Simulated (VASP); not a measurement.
# TiAl3 (P1) in VASP: relaxation of cell and atoms with PBE

Aim: the relaxation of cell and atoms of TiAl3 with PBE.

All numbers are computed with VASP 6.6.1; they aren't measurements. Logs are shortened: lines on timing, memory, paths and dates and some standing lists are left out, and cuts for length are marked.

## Step 1: The cell of the first run

The typed cell holds 8 atoms: a = 4.038 Å, b = 3.954 Å, c = 7.797 Å, α = 89.76°, β = 89.06°, γ = 89.71°.

## Step 2: Relaxation of cell and atoms, PBE

File INCAR:

```
  ALGO = Fast
  EDIFF = 1E-6
  EDIFFG = -0.025
  ENCUT = 600
  GGA = PE
  IBRION = 2
  ISIF = 3
  ISMEAR = 0
  LASPH = True
  LCHARG = False
  LREAL = False
  LWAVE = False
  NELM = 60
  NSW = 80
  PREC = Accurate
  SIGMA = 0.2
```

File KPOINTS:

```
k-points
0
Gamma
  6 6 4
```

File POSCAR:

```
TiAl3
1.0
    0.0325864225      4.0378364277      0.0101503517
    0.0081619549      0.0101503517      3.9544470392
    7.7971403226      0.0651728449      0.0163239097
Ti Al
2 6
Direct
    0.4889181050      0.4886373496      0.2547797580
    0.4872370895      0.5164920860      0.7514108778
    0.5143963576     -0.0021789328      0.5047291070
    0.4996812225      0.0043413170     -0.0020031305
   -0.0103539989      0.0008195012      0.2492927867
    0.0147726963     -0.0069241939      0.7515308521
    0.0036588447      0.5149833173      0.4943675605
    0.0016896833      0.4838295555      0.9958921885
```

Potentials or basis: VASP PAW PBE potentials, release 64 (Ti_sv, Al).

Started as:

```
$ cat potpaw_PBE.64/Ti_sv/POTCAR potpaw_PBE.64/Al/POTCAR > POTCAR
$ mpirun -np 1 vasp_std > vasp.out
```

OUTCAR:

```text
EDIFF = 1E-6
   EDIFFG = -0.025
   ENCUT = 600
   GGA = PE
   IBRION = 2
   ISIF = 3
   ISMEAR = 0
   LASPH = True
   LREAL = False
   NELM = 60
   NSW = 80
   PREC = Accurate

 ion  position               nearest neighbor table
   1  0.489  0.489  0.255-   7 2.69   3 2.75   4 2.78   5 2.79   5 2.80   3 2.81   7 2.82   8 2.84
                             5 2.85   4 2.85   8 2.87   5 2.87
   2  0.487  0.516  0.751-   6 2.67   3 2.70   8 2.72   4 2.73   4 2.79   3 2.82   7 2.82   6 2.82
                             8 2.84   6 2.85   7 2.87   6 2.96
   3  0.514  0.998  0.505-   2 2.70   7 2.74   5 2.74   1 2.75   6 2.77   1 2.81   6 2.81   2 2.82
                             7 2.82   7 2.85   7 2.90   5 2.93
   4  0.500  0.004  0.998-   2 2.73   8 2.76   6 2.77   1 2.78   8 2.78   2 2.79   5 2.81   6 2.81
                             5 2.82   1 2.85   8 2.88   8 2.89
   5  0.990  0.001  0.249-   7 2.71   8 2.74   3 2.74   1 2.79   7 2.80   1 2.80   4 2.81   4 2.82
                             8 2.85   1 2.85   1 2.87   3 2.93
   6  0.015  0.993  0.752-   2 2.67   8 2.73   7 2.76   3 2.77   8 2.77   4 2.77   4 2.81   3 2.81
                             2 2.82   2 2.85   7 2.87   2 2.96
   7  0.004  0.515  0.494-   1 2.69   5 2.71   3 2.74   6 2.76   5 2.80   3 2.82   1 2.82   2 2.82
                             3 2.85   2 2.87   6 2.87   3 2.90
   8  0.002  0.484  0.996-   2 2.72   6 2.73   5 2.74   4 2.76   6 2.77   4 2.78   1 2.84   2 2.84
                             5 2.85   1 2.87   4 2.88   4 2.89

  LATTYP: Found a triclinic cell.
 ALAT       =    13.6615680363
 B/A-ratio  =     0.6513479512
 C/A-ratio  =     1.3096298183
 COS(alpha) =     0.0001814207
 COS(beta)  =     0.6227501967
 COS(gamma) =     0.7804373750

  Lattice vectors:

 A1 = (  -7.7156435678,   8.0308007139,   7.9128708721)
 A2 = (   0.0489103323,   4.0581371311,   7.9190444301)
 A3 = ( -15.5372697551,   7.9351768139,  -3.9667941552)

Analysis of symmetry for initial positions (statically):
=====================================================================
 Subroutine PRICEL returns:
 Original cell was already a primitive cell.

 Routine SETGRP: Setting up the symmetry group for a
 triclinic supercell.

 Subroutine GETGRP returns: Found  1 space group operations
 (whereof  1 operations were pure point group operations)
 out of a pool of  2 trial point group operations.

The static configuration has the point symmetry C_1 .

Analysis of symmetry for dynamics (positions and initial velocities):
=====================================================================
 Subroutine PRICEL returns:
 Original cell was already a primitive cell.

 Routine SETGRP: Setting up the symmetry group for a
 triclinic supercell.

 Subroutine GETGRP returns: Found  1 space group operations
 (whereof  1 operations were pure point group operations)
 out of a pool of  2 trial point group operations.

The dynamic configuration has the point symmetry C_1 .

 Subroutine INISYM returns: Found  1 space group operations
 (whereof  1 operations are pure point group operations),
 and found     1 'primitive' translations

----------------------------------------------------------------------------------------

                                     Primitive cell

  volume of cell :     124.4904

  direct lattice vectors                    reciprocal lattice vectors
     0.032586422  4.037836428  0.010150352    -0.002068889  0.247675666 -0.000631469
     0.008161955  0.010150352  3.954447039    -0.000524151 -0.000631469  0.252882559
     7.797140323  0.065172845  0.016323910     0.128261344 -0.001034445 -0.000262075

  length of vectors
     4.037980674  3.954468489  7.797429780     0.247685112  0.252883891  0.128265783

  position of ions in fractional coordinates (direct lattice)
     0.488918105  0.488637350  0.254779758
     0.487237089  0.516492086  0.751410878
     0.514396358  0.997821067  0.504729107
     0.499681223  0.004341317  0.997996869
     0.989646001  0.000819501  0.249292787
     0.014772696  0.993075806  0.751530852
     0.003658845  0.514983317  0.494367561
     0.001689683  0.483829556  0.995892189

  ion indices of the primitive-cell ions
[... 70 lines left out ...]
   NGXF,Y,Z  is equivalent  to a cutoff of  26.35, 26.91, 27.29 a.u.
 SYSTEM =  unknown system
   PREC   = accura    normal or accurate (medium, high low for compatibility)
   ISTART =      0    job   : 0-new  1-cont  2-samecut
   ICHARG =      2    charge: 1-file 2-atom 10-const
   ISPIN  =      1    spin polarized calculation?
   LNONCOLLINEAR =      F non collinear calculations
   LSORBIT =      F    spin-orbit coupling
   LASPH  =      T    aspherical Exc in radial PAW
   ENCUT  =  600.0 eV  44.10 Ry    6.64 a.u.   8.06  7.90 15.57*2*pi/ulx,y,z
   NELM   =     60;   NELMIN=  2; NELMDL= -5     # of ELM steps
   EDIFF  = 0.1E-05   stopping-criterion for ELM
   LREAL  =      F    real-space projection
   EDIFFG = -.3E-01   stopping-criterion for IOM
   NSW    =     80    number of steps for IOM
   IBRION =      2    ionic relax: 0-MD 1-quasi-New 2-CG
   NFREE  =      1    steps in history (QN), initial steepest desc. (CG)
   ISIF   =      3    stress and relaxation
   ISYM   =      2    0-nonsym 1-usesym 2-fastsym
   POTIM  = 0.5000    time-step for ionic-motion
   TEBEG  =    0.0;   TEEND  =   0.0 temperature during run
   PSTRESS=    0.0 pullay stress
   NELECT =      42.0000    total number of electrons
   NUPDOWN=      -1.0000    fix difference up-down
   EMIN   =  10.00;   EMAX   =-10.00  energy-range for DOS
   EFERMI =   0.00;   METHOD = LEGACY
   ISMEAR =     0;   SIGMA  =   0.20  broadening in eV -4-tet -1-fermi 0-gaus
   EFERMI_NEDOS =   21; number of points for ismear=-14 and -15
   IALGO  =     68    algorithm
   IMIX   =      4    mixing-type and parameters
     AMIX     =   0.40;   BMIX     =  1.00
     AMIX_MAG =   1.60;   BMIX_MAG =  1.00
  volume/ion in A,a.u.               =      15.56       105.01
  Fermi-wavevector in a.u.,A,eV,Ry     =   1.139670  2.153665 17.671910  1.298849
  Thomas-Fermi vector in A             =   2.276374
   LORBIT       =      0    0 simple, 1 ext, 2 COOP (PROOUT), +10 PAW based schemes
   GGA     = PE    functional components
   LHFCALC =     F    Hartree Fock is set to
   AEXX    =    0.0000 exact exchange contribution
   IVDW    =     0    specifies the selected vdW correction
   LEPSILON=     F    determine dielectric tensor
   LRPA    =     F    only Hartree local field effects (RPA)
 conjugate gradient relaxation of ions
 non-spin polarized calculation
 RMM-DIIS sequential band-by-band and
 Gauss-broadening in eV      SIGMA  =   0.20
  energy-cutoff  :      600.00
  volume of cell :      124.49
 maximum number of plane-waves:      4179
   NGX = 17   NGY = 15   NGZ = 31

--------------------------------------- Ionic step        1  -------------------------------------------

 number of electron      41.9999999 magnetization

 Free energy of the ion-electron system (eV)
  ---------------------------------------------------
  ext. energy  EPLUGINS =         0.00000000
  ---------------------------------------------------
  free energy    TOTEN  =       -40.96213771 eV

  energy without entropy =      -40.88682066  energy(sigma->0) =      -40.92447918

------------------------ aborting loop because EDIFF is reached ----------------------------------------

  FORCE on cell =-STRESS in cart. coord.  units (eV):
  Direction    XX          YY          ZZ          XY          YZ          ZX
  --------------------------------------------------------------------------------------
  -------------------------------------------------------------------------------------
  Total        2.9318743     -0.0120038      2.0308539     -1.1153746     -0.5485491     -0.3526456
  in kB       37.7328871     -0.1544881     26.1368574    -14.3547431     -7.0597638     -4.5385079
  external PRESSURE =      21.2384188 kB  Pullay stress =       0.0000000 kB
[... 29 lines left out ...]
--------------------------------------- Ionic step        2  -------------------------------------------

 number of electron      42.0000002 magnetization

------------------------ aborting loop EDIFF was not reached (unconverged)  ----------------------------

  FORCE on cell =-STRESS in cart. coord.  units (eV):
  Direction    XX          YY          ZZ          XY          YZ          ZX
  --------------------------------------------------------------------------------------
  -------------------------------------------------------------------------------------
  Total       -0.6953110     -1.8844872     -1.0256970     -0.2008750      0.0317103     -0.0034360
  in kB       -8.6878731    -23.5465656    -12.8160279     -2.5099222      0.3962186     -0.0429325
  external PRESSURE =     -15.0168222 kB  Pullay stress =       0.0000000 kB
[... 65 lines left out ...]
  FREE ENERGIE OF THE ION-ELECTRON SYSTEM (eV)
  ---------------------------------------------------
  free  energy   TOTEN  =       -41.1135676826 eV

  energy  without entropy=      -41.0346705662  energy(sigma->0) =      -41.07411912

[... ionic steps 4 to 7 ...]

--------------------------------------- Ionic step        8  -------------------------------------------

 number of electron      41.9999987 magnetization

------------------------ aborting loop because EDIFF is reached ----------------------------------------
[... 79 lines left out ...]
--------------------------------------- Ionic step       10  -------------------------------------------

 number of electron      41.9999987 magnetization

 Free energy of the ion-electron system (eV)
  ---------------------------------------------------
  ext. energy  EPLUGINS =         0.00000000
  ---------------------------------------------------
  free energy    TOTEN  =       -41.16340809 eV

  energy without entropy =      -41.08542962  energy(sigma->0) =      -41.12441885

 E-fermi :   8.8650     XC(G=0): -10.7501

 val. band max:        8.8620652337   @ k =   0.3333   0.3333  -0.0000
 cond. band min:       8.8677782836   @ k =  -0.1667   0.0000   0.2500
 fundamental gap:      0.0057130499
 Fermi energy:         8.8650426367

 k-point     1 :       0.0000    0.0000    0.0000
  band No.  band energies     occupation
      1     -48.1160      2.00000
      2     -48.1148      2.00000
      3     -24.4285      2.00000
      4     -24.4172      2.00000
      5     -24.4163      2.00000
      6     -24.4156      2.00000
[... 685 lines left out ...]
     25       9.8457      0.00000
     26       9.9537      0.00000

 [... further k-points ...]

------------------------ aborting loop because EDIFF is reached ----------------------------------------

  FORCE on cell =-STRESS in cart. coord.  units (eV):
  Direction    XX          YY          ZZ          XY          YZ          ZX
  --------------------------------------------------------------------------------------
  -------------------------------------------------------------------------------------
  Total       -0.0774268     -0.1618774     -0.1033555      0.0364783      0.0300130      0.0193475
  in kB       -0.9821896     -2.0534783     -1.3111049      0.4627420      0.3807266      0.2454305
  external PRESSURE =      -1.4489243 kB  Pullay stress =       0.0000000 kB
[... 23 lines left out ...]
  FREE ENERGIE OF THE ION-ELECTRON SYSTEM (eV)
  ---------------------------------------------------
  free  energy   TOTEN  =       -41.1634080872 eV

  energy  without entropy=      -41.0854296181  energy(sigma->0) =      -41.12441885

 reached required accuracy - stopping structural energy minimisation
```

It took 43 min on 1 thread of Intel Xeon 6975P-C (Granite Rapids), shared host; peak memory 0.47 GiB.

Results:

```yaml
Free_energy: -41.1634 eV
Relaxed_volume: 15.79 Å³/atom
Relaxed_cell: a = 3.991 Å, b = 3.989 Å, c = 7.933 Å, α = 90.02°, β = 90.03°, γ = 90.03°
Space_group_after_relaxing_to_0.1_Å: Pm-3m (No. 221)
Energy_gained_by_relaxing: 25.2 meV/atom
Ionic_steps: 10
Pressure_after_relaxing: -0.1 GPa
Largest_force_after_relaxing: 0.021 eV/Å
Band_gap_on_the_k_mesh: zero (bands 21 and 22 overlap by 2.90 eV)
```

Forces in eV/Å, atoms in the order of the input:
```
Ti   0.000 -0.007  0.014
Ti  -0.001 -0.004 -0.009
Al   0.014  0.006 -0.008
Al   0.002  0.016  0.013
Al  -0.005  0.008 -0.010
Al   0.000 -0.013  0.002
Al  -0.005 -0.011 -0.008
Al  -0.005  0.005  0.007
```

Step by step:
| step | energy change (eV) | largest force (eV/Å) | pressure (GPa) | volume (Å³) |
| --- | --- | --- | --- | --- |
| 1 | 0.0000 | 1.0701 | 2.12 | 124.49 |
| 2 | -0.1434 | 0.3549 | -1.50 | 128.23 |
| 3 | -0.1514 | 0.2852 | -2.26 | 129.21 |
| 4 | -0.1865 | 0.2097 | 0.00 | 126.08 |
| 5 | -0.1921 | 0.2098 | 0.07 | 126.08 |
| 6 | -0.1980 | 0.1119 | 0.12 | 126.00 |
| 7 | -0.1996 | 0.0622 | 0.18 | 125.93 |
| 8 | -0.2007 | 0.0418 | -0.11 | 126.31 |
| 9 | -0.2007 | 0.0370 | -0.29 | 126.49 |
| 10 | -0.2013 | 0.0206 | -0.14 | 126.30 |

Final structure:
```yaml
crystal:
  lattice:
    - [-0.00143, 3.99138, -0.00112]
    - [-0.00062, -0.00084, 3.98906]
    - [7.93255, -0.00179, -0.00117]
  atoms:
    - { symbol: Ti, position: [0.50005, 0.49964, 0.24998] }
    - { symbol: Ti, position: [0.50033, 0.50027, 0.75002] }
    - { symbol: Al, position: [0.50006, 0.00054, 0.49978] }
    - { symbol: Al, position: [0.49923, 0.99928, 0.99997] }
    - { symbol: Al, position: [0.99963, 0.00018, 0.25008] }
    - { symbol: Al, position: [0.00050, 0.00006, 0.74999] }
    - { symbol: Al, position: [0.00057, 0.50059, 0.50008] }
    - { symbol: Al, position: [0.99962, 0.49945, 0.00009] }
```

Levels at points of the mesh, in eV from the Fermi level:
```tsv
k point	band 19	band 20	band 21	band 22	band 23	band 24
(0.00, 0.00, 0.00)	-2.06	0.17	0.19	0.19	0.41	0.73
(0.50, 0.00, 0.00)	-1.21	0.42	0.64	0.73	0.81	0.91
(0.00, 0.50, 0.00)	-1.21	0.42	0.63	0.72	0.81	0.90
(0.50, 0.50, 0.00)	-3.43	-1.18	-1.18	0.21	0.68	0.88
(0.00, 0.00, 0.50)	-0.85	-0.85	0.29	0.29	0.34	0.34
(0.50, 0.00, 0.50)	-0.76	-0.76	0.37	0.37	0.82	0.82
(0.00, 0.50, 0.50)	-0.77	-0.76	0.37	0.37	0.82	0.82
(0.50, 0.50, 0.50)	-2.27	-2.27	-2.27	-2.27	0.90	0.90
```
